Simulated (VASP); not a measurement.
# RaSe (F-43m) in VASP: a series of runs

RaSe is run at these levels: PBE; tasks: single point.

Everything below comes from runs of VASP 6.6.1. Logs are shortened: lines on timing, memory, paths and dates and some standing lists are left out, and cuts for length are marked.

**1. The cell of the first run**

It takes space group F-43m (No. 216, cubic). Conventional cell: a = 7.388 Å, b = 7.388 Å, c = 7.388 Å, α = 90.00°, β = 90.00°, γ = 90.00°. Ra (site symmetry -43m) has 4 Se at 3.20 Å within 4.2 Å. Se (site symmetry -43m) has 4 Ra at 3.20 Å within 4.2 Å.

**2. Single point, PBE (50.42 Å³/atom)**

Contents of INCAR:

```
ALGO = Normal
EDIFF = 1E-6
ENCUT = 500
GGA = PE
GGA_COMPAT = F
ISIF = 2
ISMEAR = 0
LASPH = T
LCHARG = T
LELF = T
LREAL = F
LVHAR = T
LWAVE = F
NBANDS = 15
NELM = 120
PREC = Accurate
SIGMA = 0.05
```

Contents of KPOINTS:

```
k-points
0
Gamma
  8 8 8
```

Contents of POSCAR:

```
RaSe
1.0
    0.0000000000      3.6942077861      3.6942077861
    3.6942077861      0.0000000000      3.6942077861
    3.6942077861      3.6942077861      0.0000000000
Ra Se
1 1
Direct
    0.0000000000      0.0000000000      0.0000000000
    0.2500000000      0.2500000000      0.2500000000
```

Potentials or basis: VASP PAW PBE potentials, release 64 (Ra_sv, Se).

On the command line:

```
> cat potpaw_PBE.64/Ra_sv/POTCAR potpaw_PBE.64/Se/POTCAR > POTCAR
> mpirun -np 1 vasp_std > vasp.out
```

OUTCAR:

```text
EDIFF = 1E-6
   ENCUT = 500
   GGA = PE
   ISIF = 2
   ISMEAR = 0
   LASPH = T
   LREAL = F
   NELM = 120
   PREC = Accurate

 ion  position               nearest neighbor table
   1  0.000  0.000  0.000-   2 3.20   2 3.20   2 3.20   2 3.20
   2  0.250  0.250  0.250-   1 3.20   1 3.20   1 3.20   1 3.20

  LATTYP: Found a face centered cubic cell.
 ALAT       =     7.3884155722

  Lattice vectors:

 A1 = (   0.0000000000,   3.6942077861,   3.6942077861)
 A2 = (   3.6942077861,   0.0000000000,   3.6942077861)
 A3 = (   3.6942077861,   3.6942077861,   0.0000000000)

Analysis of symmetry for initial positions (statically):
=====================================================================
 Subroutine PRICEL returns:
 Original cell was already a primitive cell.

 Routine SETGRP: Setting up the symmetry group for a
 face centered cubic supercell.

 Subroutine GETGRP returns: Found 24 space group operations
 (whereof 24 operations were pure point group operations)
 out of a pool of 48 trial point group operations.

The static configuration has the point symmetry T_d .

Analysis of symmetry for dynamics (positions and initial velocities):
=====================================================================
 Subroutine PRICEL returns:
 Original cell was already a primitive cell.

 Routine SETGRP: Setting up the symmetry group for a
 face centered cubic supercell.

 Subroutine GETGRP returns: Found 24 space group operations
 (whereof 24 operations were pure point group operations)
 out of a pool of 48 trial point group operations.

The dynamic configuration has the point symmetry T_d .

 Subroutine INISYM returns: Found 24 space group operations
 (whereof 24 operations are pure point group operations),
 and found     1 'primitive' translations

----------------------------------------------------------------------------------------

                                     Primitive cell

  volume of cell :     100.8310

  direct lattice vectors                    reciprocal lattice vectors
     0.000000000  3.694207786  3.694207786    -0.135347016  0.135347016  0.135347016
     3.694207786  0.000000000  3.694207786     0.135347016 -0.135347016  0.135347016
     3.694207786  3.694207786  0.000000000     0.135347016  0.135347016 -0.135347016

  length of vectors
     5.224398753  5.224398753  5.224398753     0.234427908  0.234427908  0.234427908

  position of ions in fractional coordinates (direct lattice)
     0.000000000  0.000000000  0.000000000
     0.250000000  0.250000000  0.250000000

  ion indices of the primitive-cell ions
   primitive index   ion index
                 1           1
                 2           2

[... 81 lines left out ...]
   PSTRESS=    0.0 pullay stress
   NELECT =      16.0000    total number of electrons
   NUPDOWN=      -1.0000    fix difference up-down
   EMIN   =  10.00;   EMAX   =-10.00  energy-range for DOS
[... 5 lines left out ...]
     AMIX     =   0.40;   BMIX     =  1.00
     AMIX_MAG =   1.60;   BMIX_MAG =  1.00
  volume/ion in A,a.u.               =      50.42       340.22
  Fermi-wavevector in a.u.,A,eV,Ry     =   0.886306  1.674875 10.687889  0.785538
  Thomas-Fermi vector in A             =   2.007454
   LORBIT       =      0    0 simple, 1 ext, 2 COOP (PROOUT), +10 PAW based schemes
   GGA     = PE    functional components
   LHFCALC =     F    Hartree Fock is set to
   AEXX    =    0.0000 exact exchange contribution
   IVDW    =     0    specifies the selected vdW correction
   LEPSILON=     F    determine dielectric tensor
   LRPA    =     F    only Hartree local field effects (RPA)
 non-spin polarized calculation
 Gauss-broadening in eV      SIGMA  =   0.05
  energy-cutoff  :      500.00
  volume of cell :      100.83
 maximum number of plane-waves:      2637
 NGX is ok and might be reduce to    40
   NGX = 19   NGY = 19   NGZ = 19

 number of electron      15.9999998 magnetization

 Free energy of the ion-electron system (eV)
  ---------------------------------------------------
  ext. energy  EPLUGINS =         0.00000000
  ---------------------------------------------------
  free energy    TOTEN  =        -8.20267037 eV

  energy without entropy =       -8.20267037  energy(sigma->0) =       -8.20267037

 E-fermi :   0.8056     XC(G=0):  -7.1801

 val. band max:        0.4753519431   @ k =  -0.2500   0.5000   0.2500
 cond. band min:       2.5020493623   @ k =   0.0000   0.0000   0.0000
 fundamental gap:      2.0266974192
 Fermi energy:         0.8056085315

 k-point     1 :       0.0000    0.0000    0.0000
  band No.  band energies     occupation
      1     -27.8316      2.00000
      2      -9.9843      2.00000
      3      -9.6055      2.00000
      4      -9.6055      2.00000
      5      -9.6055      2.00000
      6      -0.2407      2.00000
      7      -0.2407      2.00000
      8      -0.2407      2.00000
      9       2.5020      0.00000
     10       5.5232      0.00000
     11       5.5232      0.00000
     12       7.0069      0.00000
     13       7.0069      0.00000
     14       7.0069      0.00000
[... 401 lines left out ...]
      2     -10.8845      2.00000
      3      -9.7437      2.00000
      4      -9.6775      2.00000
      5      -8.5558      2.00000
      6      -0.3510      2.00000
      7       0.0193      2.00000
      8       0.2288      2.00000
      9       4.1363      0.00000
     10       4.9206      0.00000
     11       5.7121      0.00000
     12       6.1634      0.00000
     13       7.1705      0.00000
     14       7.7542      0.00000
     15       8.6511      0.00000

 [... further k-points ...]

------------------------ aborting loop because EDIFF is reached ----------------------------------------

  FORCE on cell =-STRESS in cart. coord.  units (eV):
  Direction    XX          YY          ZZ          XY          YZ          ZX
  --------------------------------------------------------------------------------------
  -------------------------------------------------------------------------------------
  Total        0.8782245      0.8782245      0.8782245     -0.0000000     -0.0000000     -0.0000000
  in kB       13.9547535     13.9547535     13.9547535     -0.0000000     -0.0000000     -0.0000000
  external PRESSURE =      13.9547535 kB  Pullay stress =       0.0000000 kB

 VOLUME and BASIS-vectors are now :
 -----------------------------------------------------------------------------
  energy-cutoff  :      500.00
  volume of cell :      100.83
      direct lattice vectors                 reciprocal lattice vectors
     0.000000000  3.694207786  3.694207786    -0.135347016  0.135347016  0.135347016
     3.694207786  0.000000000  3.694207786     0.135347016 -0.135347016  0.135347016
     3.694207786  3.694207786  0.000000000     0.135347016  0.135347016 -0.135347016

 POSITION                                       TOTAL-FORCE (eV/Angst)
 -----------------------------------------------------------------------------------
      0.00000      0.00000      0.00000         0.000000      0.000000      0.000000
      1.84710      1.84710      1.84710        -0.000000     -0.000000     -0.000000
 -----------------------------------------------------------------------------------
    total drift:                                0.000000      0.000000      0.000000

  FREE ENERGIE OF THE ION-ELECTRON SYSTEM (eV)
  ---------------------------------------------------
  free  energy   TOTEN  =        -8.2026703654 eV

  energy  without entropy=       -8.2026703654  energy(sigma->0) =       -8.20267037
```

Run time: 2.8 min. Hardware: 1 thread of Intel Xeon 8259CL, shared host; peak memory 0.28 GiB.

Results:

- Free energy: -8.2027 eV
- Pressure: 1.4 GPa
- Band gap on the k mesh: 2.03 eV (least direct gap 2.74 eV)

Levels at points of the mesh, in eV from the valence-band top:
```tsv
k point	band 6	band 7	band 8	band 9	band 10	band 11
(0.00, 0.00, 0.00)	-0.72	-0.72	-0.72	2.03	5.05	5.05
(0.50, 0.00, 0.00)	-0.75	-0.45	-0.45	4.17	4.60	5.13
(0.50, 0.50, 0.00)	-1.28	0.00	0.00	3.31	4.29	6.25
```

Caveat: spin-orbit coupling is left out, which moves the levels of the heavy elements.

**3. Single point, PBE (51.22 Å³/atom)**

This run uses another cell than the first one, of 51.22 Å³/atom.

Contents of INCAR:

```
PREC = Accurate
ENCUT = 500
EDIFF = 1E-6
ISMEAR = 0
SIGMA = 0.05
LREAL = F
LASPH = T
NELM = 120
ALGO = Normal
ISIF = 2
LWAVE = F
LCHARG = T
GGA = PE
LELF = T
LVHAR = T
NBANDS = 15
GGA_COMPAT = F
```

Contents of KPOINTS:

```
Automatic mesh
0
Gamma
  8 8 8
```

Contents of POSCAR:

```
RaSe
1.0
    0.0000000000      3.7136513432      3.7136513432
    3.7136513432      0.0000000000      3.7136513432
    3.7136513432      3.7136513432      0.0000000000
Ra Se
1 1
Direct
    0.0000000000      0.0000000000      0.0000000000
    0.2500000000      0.2500000000      0.2500000000
```

Potentials or basis: VASP PAW PBE potentials, release 64 (Ra_sv, Se).

On the command line:

```
> cat potpaw_PBE.64/Ra_sv/POTCAR potpaw_PBE.64/Se/POTCAR > POTCAR
> mpirun -np 1 vasp_std > vasp.out
```

It took 3.1 min on 1 thread of Intel Xeon 8259CL, shared host; peak memory 0.28 GiB.

It converged, with:

```
Free energy            : -8.2146 eV
Pressure               : 1.0 GPa
Band gap on the k mesh : 2.01 eV (least direct gap 2.70 eV)
```

Levels at points of the mesh, in eV from the valence-band top:
```
           k point  band 6  band 7  band 8  band 9  band 10  band 11
(0.00, 0.00, 0.00)   -0.69   -0.69   -0.69    2.01     5.03     5.03
(0.50, 0.00, 0.00)   -0.74   -0.43   -0.43    4.16     4.58     5.11
(0.50, 0.50, 0.00)   -1.25    0.00    0.00    3.31     4.28     6.21
```

Caveat: spin-orbit coupling is left out, which moves the levels of the heavy elements. A k mesh can miss the band edges.

**4. Single point, PBE (52.28 Å³/atom)**

This run uses another cell than the first one, of 52.28 Å³/atom.

Contents of INCAR:

```
PREC = Accurate
ENCUT = 500
EDIFF = 1E-6
ISMEAR = 0
SIGMA = 0.05
LREAL = False
LASPH = True
NELM = 120
ALGO = Normal
ISIF = 2
LWAVE = False
LCHARG = False
GGA = PE
NBANDS = 15
GGA_COMPAT = False
```

Contents of KPOINTS:

```
regular mesh
0
Gamma
  8 8 8
```

Contents of POSCAR:

```
RaSe
1.0
    0.0000000000      3.7392635411      3.7392635411
    3.7392635411      0.0000000000      3.7392635411
    3.7392635411      3.7392635411      0.0000000000
Ra Se
1 1
Direct
    0.0000000000      0.0000000000      0.0000000000
    0.2500000000      0.2500000000      0.2500000000
```

On the command line:

```
> cat potpaw_PBE.64/Ra_sv/POTCAR potpaw_PBE.64/Se/POTCAR > POTCAR
> mpirun -np 1 vasp_std > vasp.out
```

Run time: 2.8 min. Hardware: 1 thread of Intel Xeon 8259CL, shared host; peak memory 0.28 GiB.

It converged, with:

```
Free energy            : -8.2242 eV
Pressure               : 0.5 GPa
Band gap on the k mesh : 2.00 eV (least direct gap 2.65 eV)
```

Levels at points of the mesh, in eV from the valence-band top:
```tsv
k point	band 6	band 7	band 8	band 9	band 10	band 11
(0.00, 0.00, 0.00)	-0.65	-0.65	-0.65	2.00	5.01	5.01
(0.50, 0.00, 0.00)	-0.72	-0.40	-0.40	4.13	4.55	5.08
(0.50, 0.50, 0.00)	-1.20	-0.01	-0.01	3.31	4.26	6.16
```

Caveat: spin-orbit coupling is left out, which moves the levels of the heavy elements.

**5. Single point, PBE (53.35 Å³/atom)**

This run uses another cell than the first one, of 53.35 Å³/atom.

Contents of INCAR:

```
SYSTEM = RaSe
ALGO = Normal
EDIFF = 1E-6
ENCUT = 500
GGA = PE
GGA_COMPAT = .False.
ISIF = 2
ISMEAR = 0
LASPH = .True.
LCHARG = .False.
LREAL = .False.
LWAVE = .False.
NBANDS = 15
NELM = 120
PREC = Accurate
SIGMA = 0.05
```

Contents of KPOINTS:

```
k-points
0
Gamma
  8 8 8
  0 0 0
```

Contents of POSCAR:

```
RaSe
1.0
    0.0000000000      3.7645296017      3.7645296017
    3.7645296017      0.0000000000      3.7645296017
    3.7645296017      3.7645296017      0.0000000000
Ra Se
1 1
Direct
    0.0000000000      0.0000000000      0.0000000000
    0.2500000000      0.2500000000      0.2500000000
```

On the command line:

```
> cat potpaw_PBE.64/Ra_sv/POTCAR potpaw_PBE.64/Se/POTCAR > POTCAR
> mpirun -np 1 vasp_std > vasp.out
```

Wall time 2.4 min (1 thread of Intel Xeon 8259CL, shared host); peak memory 0.27 GiB.

It converged, with:

| Item | Value |
| --- | --- |
| Free energy | -8.2274 eV |
| Pressure | 0.0 GPa |
| Band gap on the k mesh | 1.98 eV (least direct gap 2.59 eV) |

Levels at points of the mesh, in eV from the valence-band top:
| k point | band 6 | band 7 | band 8 | band 9 | band 10 | band 11 |
| --- | --- | --- | --- | --- | --- | --- |
| (0.00, 0.00, 0.00) | -0.62 | -0.62 | -0.62 | 1.98 | 4.98 | 4.98 |
| (0.50, 0.00, 0.00) | -0.71 | -0.38 | -0.38 | 4.11 | 4.52 | 5.05 |
| (0.50, 0.50, 0.00) | -1.16 | -0.01 | -0.01 | 3.31 | 4.25 | 6.11 |

Caveat: spin-orbit coupling is left out, which moves the levels of the heavy elements. A k mesh can miss the band edges.

**6. The runs side by side**

```csv
cell,gap on the mesh (eV),pressure (GPa)
"a = 5.224 Å, angles 60.0°, 2 atoms",2.03,1.4
"a = 5.252 Å, angles 60.0°, 2 atoms",2.01,1.0
"a = 5.288 Å, angles 60.0°, 2 atoms",2.00,0.5
"a = 5.324 Å, angles 60.0°, 2 atoms",1.98,0.0
```

Alike in all rows: task single point; level PBE; potentials or basis VASP PAW PBE potentials, release 64 (Ra_sv, Se); no spin polarisation; k mesh 8 × 8 × 8; cutoff (eV) 500; smearing gaussian 0.05 eV.

Caveats: spin-orbit coupling is left out, which moves the levels of the heavy elements.

Total energies depend on the potentials used, so only differences within one code and one set of settings carry meaning.
